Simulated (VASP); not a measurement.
Be, 3 atoms in the cell. The structure is hexagonal, space group P6/mmm (No. 191). The conventional cell has a = 3.570 Å, b = 3.570 Å, c = 2.193 Å, α = 90.00°, β = 90.00°, γ = 120.00°. Be (site symmetry 6/mmm) has 14 Be at 2.19 to 2.33 Å within 2.9 Å. Within 2.7 Å of Be (site symmetry -6m2) lie 11 Be at 2.06 to 2.33 Å. This isn't the form of Be at room conditions, which is hcp.

| Item | Value |
| --- | --- |
| Program | VASP 6.6.1 |
| Task | single point |
| Functional | PBE |
| Potentials or basis | VASP PAW PBE potentials, release 64 (Be) |
| Cutoff | 600 eV |
| k mesh | 10 × 10 × 14 |
| Occupations | fermi-dirac, width 0.1 eV |
| Spin | no spin polarisation |
| Dipole correction | no |
| Further INCAR settings | ALGO = Normal; EDIFF = 1e-06; NBANDS = 10 |

Potentials or basis: VASP PAW PBE potentials, release 64 (Be).

Command:

```bash
$ cat potpaw_PBE.64/Be/POTCAR > POTCAR
$ mpirun -np 1 vasp_std > vasp.out
```

Hardware: 1 thread of Intel(R) Xeon(R) Processor (Emerald Rapids) (shared host).

**Question.** Estimate the wall time of this run.

**Answer.** Wall time 21 s on 1 thread of Intel(R) Xeon(R) Processor (Emerald Rapids), with other jobs on the host, peak memory 0.15 GiB. Counts: scf iterations 11, k points 112.
